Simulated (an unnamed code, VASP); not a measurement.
Cd: VASP beside the unnamed code

The input INCAR:

```
PREC = Accurate
ENCUT = 600
EDIFF = 1E-6
ISMEAR = -1
SIGMA = 0.03
LREAL = F
LASPH = T
NELM = 60
ALGO = Normal
ISIF = 3
LWAVE = F
LCHARG = F
GGA = PE
IBRION = 2
NSW = 100
EDIFFG = -0.005
```

The input KPOINTS:

```
Automatic mesh
0
Gamma
  14 14 14
```

POSCAR

```
Cd
1.0
    0.0000000000      2.0572756572      2.0572756572
    2.0572756572      0.0000000000      2.0572756572
    2.0572756572      2.0572756572      0.0000000000
Cd
1
Direct
    0.0000000000      0.0000000000      0.0000000000
```

Input for the unnamed code:

```yaml
crystal:
  lattice:
    - [0.0, 2.0572756572, 2.0572756572]
    - [2.0572756572, 0.0, 2.0572756572]
    - [2.0572756572, 2.0572756572, 0.0]
  atoms:
    - { symbol: Cd, position: [0.0, 0.0, 0.0] }
kpoints:
  mp_grid: { grid: [14, 14, 14] }
scf:
  occupations: { method: fermi_dirac, width: 0.03 }
hamiltonian:
  xc: pbe
  pseudopotentials: { kind: paw }
output:
  forces: true
  stress: true
relax:
  f_tol: 0.005
  max_steps: 80
  cell: {}
```

Alike in both runs: task relaxation of cell and atoms; functional PBE; k mesh 14 × 14 × 14; occupations fermi-dirac, width 0.03 eV; no spin polarisation.

|  | VASP | unnamed code |
| --- | --- | --- |
| version | VASP 6.6.1 | unnamed code |
| potentials or method | VASP PAW PBE potentials, release 64 (Cd) | PAW with the unnamed code's default frozen-core files, scalar-relativistic |
| plane-wave cutoff (eV) | 600 | 420 |
| valence electrons in the cell | 12 | 20 |

VASP gave:

| Item | Value |
| --- | --- |
| relaxed volume (Å³/atom) | 22.88 |
| relaxed length of the cell vector where the two differ most in proportion (Å) | 3.187 |

What did the unnamed code give for the same quantities?

Relaxed volume (Å³/atom): 22.77; relaxed length of the cell vector where the two differ most in proportion (Å): 3.181.

VASP's potentials hold 12 valence electrons a cell and the unnamed code's 20, so a difference there can come from the potentials and not from the codes.

Noted on VASP's run: the volume moved by over 15 %.
